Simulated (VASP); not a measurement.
# LaB6 (Fm-3m) in VASP: further runs, part 2 of 2

VASP 6.6.1. Earlier steps stand in the parts before.

### 4 Single point, PBE

This run uses another cell than the first one, of 16.92 Å³/atom.

INCAR reads:

```
SYSTEM = LaB6
PREC = Accurate ; ENCUT = 500
EDIFF = 1E-6 ; ISMEAR = 0
SIGMA = 0.2 ; LREAL = .False.
LASPH = .True. ; NELM = 200
ALGO = Normal ; ISIF = 2
LWAVE = .False. ; LCHARG = .False.
GGA = PE ; NBANDS = 24
GGA_COMPAT = .False. ; LMAXMIX = 6
```

KPOINTS reads:

```
regular mesh
0
Gamma
  4 4 4
  0 0 0
```

POSCAR reads:

```
LaB6
1.0
    0.0000000000      3.8980685338      3.8980685338
    3.8980685338      0.0000000000      3.8980685338
    3.8980685338      3.8980685338      0.0000000000
La B
1 6
Direct
    0.5000000000      0.5000000000      0.5000000000
    0.8440028872      0.1559971128      0.1559971128
    0.1559971128      0.8440028872      0.8440028872
    0.1559971128      0.8440028872      0.1559971128
    0.8440028872      0.1559971128      0.8440028872
    0.1559971128      0.1559971128      0.8440028872
    0.8440028872      0.8440028872      0.1559971128
```

Potentials or basis: VASP PAW PBE potentials, release 64 (La, B).

Run with:

```sh
> cat potpaw_PBE.64/La/POTCAR potpaw_PBE.64/B/POTCAR > POTCAR
> mpirun -np 1 vasp_std > vasp.out
```

OUTCAR:

```text
SYSTEM = LaB6
   PREC = Accurate
   ENCUT = 500
   EDIFF = 1E-6
   ISMEAR = 0
   LREAL = .False.
   LASPH = .True.
   NELM = 200
   ISIF = 2
   GGA = PE

 ion  position               nearest neighbor table
   1  0.500  0.500  0.500-   2 2.68   3 2.68   4 2.68   5 2.68   6 2.68   7 2.68
   2  0.844  0.156  0.156-   4 1.72   5 1.72   6 1.72   7 1.72   1 2.68
   3  0.156  0.844  0.844-   4 1.72   5 1.72   6 1.72   7 1.72   1 2.68
   4  0.156  0.844  0.156-   2 1.72   3 1.72   6 1.72   7 1.72   1 2.68
   5  0.844  0.156  0.844-   2 1.72   3 1.72   6 1.72   7 1.72   1 2.68
   6  0.156  0.156  0.844-   2 1.72   3 1.72   4 1.72   5 1.72   1 2.68
   7  0.844  0.844  0.156-   2 1.72   3 1.72   4 1.72   5 1.72   1 2.68

  LATTYP: Found a face centered cubic cell.
 ALAT       =     7.7961370676

  Lattice vectors:

 A1 = (   0.0000000000,   3.8980685338,   3.8980685338)
 A2 = (   3.8980685338,   0.0000000000,   3.8980685338)
 A3 = (   3.8980685338,   3.8980685338,   0.0000000000)

Analysis of symmetry for initial positions (statically):
=====================================================================
 Subroutine PRICEL returns:
 Original cell was already a primitive cell.
[... 169 lines left out ...]

 k-point     1 :       0.0000    0.0000    0.0000
  band No.  band energies     occupation
      1     -29.3717      2.00000
      2     -13.2021      2.00000
      3     -13.2021      2.00000
      4     -13.2021      2.00000
      5     -11.7913      2.00000
      6      -4.0136      2.00000
[... 205 lines left out ...]
     23       5.4980      0.00000
     24       5.4981      0.00000

------------------------ aborting loop because EDIFF is reached ----------------------------------------

  FORCE on cell =-STRESS in cart. coord.  units (eV):
  Direction    XX          YY          ZZ          XY          YZ          ZX
  --------------------------------------------------------------------------------------
  -------------------------------------------------------------------------------------
  Total        0.2629231      0.2629231      0.2629231      0.0000000      0.0000000      0.0000000
  in kB        3.5559933      3.5559933      3.5559933      0.0000000      0.0000000      0.0000000
  external PRESSURE =       3.5559933 kB  Pullay stress =       0.0000000 kB

 VOLUME and BASIS-vectors are now :
 -----------------------------------------------------------------------------
  energy-cutoff  :      500.00
  volume of cell :      118.46
      direct lattice vectors                 reciprocal lattice vectors
     0.000000000  3.898068534  3.898068534    -0.128268653  0.128268653  0.128268653
     3.898068534  0.000000000  3.898068534     0.128268653 -0.128268653  0.128268653
     3.898068534  3.898068534  0.000000000     0.128268653  0.128268653 -0.128268653

 POSITION                                       TOTAL-FORCE (eV/Angst)
 -----------------------------------------------------------------------------------
      3.89807      3.89807      3.89807        -0.000000     -0.000000     -0.000000
      1.21617      3.89807      3.89807         0.034033      0.000000     -0.000000
      6.57996      3.89807      3.89807        -0.034033      0.000000     -0.000000
      3.89807      1.21617      3.89807        -0.000000      0.034033     -0.000000
      3.89807      6.57996      3.89807        -0.000000     -0.034033     -0.000000
      3.89807      3.89807      1.21617        -0.000000      0.000000      0.034033
      3.89807      3.89807      6.57996        -0.000000      0.000000     -0.034033
 -----------------------------------------------------------------------------------
    total drift:                                0.000000     -0.000000     -0.000000

  FREE ENERGIE OF THE ION-ELECTRON SYSTEM (eV)
  ---------------------------------------------------
  free  energy   TOTEN  =       -38.1361523292 eV

  energy  without entropy=      -38.0861651290  energy(sigma->0) =      -38.11115873
```

It took 36 s on 1 thread of Intel Xeon 8481C, shared host; peak memory 0.25 GiB.

Results:

| Quantity | Value |
| --- | --- |
| Free energy | -38.1362 eV |
| Pressure | 0.4 GPa |
| Largest force | 0.034 eV/Å |
| Band gap on the k mesh | zero (an odd number of electrons rules out a gap without spin polarisation) |

Forces in eV/Å, atoms in the order of the input:
```
La   0.000  0.000  0.000
B    0.034  0.000  0.000
B   -0.034  0.000  0.000
B    0.000  0.034  0.000
B    0.000 -0.034  0.000
B    0.000  0.000  0.034
B    0.000  0.000 -0.034
```

Levels at points of the mesh, in eV from the Fermi level:
| k point | band 10 | band 11 | band 12 | band 13 | band 14 | band 15 | band 16 | band 17 | band 18 | band 19 |
| --- | --- | --- | --- | --- | --- | --- | --- | --- | --- | --- |
| (0.00, 0.00, 0.00) | -2.49 | -2.49 | -2.49 | -1.97 | -1.97 | 1.58 | 1.58 | 1.58 | 2.68 | 2.72 |
| (0.50, 0.00, 0.00) | -1.86 | -1.86 | -1.63 | -0.36 | -0.36 | -0.18 | 0.08 | 0.08 | 2.08 | 2.08 |
| (0.50, 0.50, 0.00) | -2.79 | -1.65 | -1.63 | -1.41 | -1.41 | 1.32 | 1.46 | 1.46 | 2.48 | 2.72 |

Caveat: spin-orbit coupling is left out, which moves the levels of the heavy elements; an odd number of electrons without spin polarisation forces a metal; a magnetic or distorted state may lie lower.

### 5 The runs side by side

```csv
task,cell,gap on the mesh (eV),pressure (GPa)
relaxation of cell and atoms,"relaxed from a = 4.944 Å, angles 60.0°, 7 atoms, atomic positions A",none,0.3
relaxation of cell and atoms,"relaxed from a = 4.869 Å, angles 60.0°, 7 atoms, atomic positions A",none,0.8
single point,"a = 5.513 Å, angles 60.0°, 7 atoms, atomic positions B",none,0.4
```

Alike in all rows: level PBE; potentials or basis VASP PAW PBE potentials, release 64 (La, B); no spin polarisation; k mesh 4 × 4 × 4; cutoff (eV) 500; smearing gaussian 0.2 eV.

Caveats: some runs use coarse meshes; spin-orbit coupling is left out, which moves the levels of the heavy elements; an odd number of electrons without spin polarisation forces a metal; a magnetic or distorted state may lie lower.

Total energies depend on the potentials used, so only differences within one code and one set of settings carry meaning.
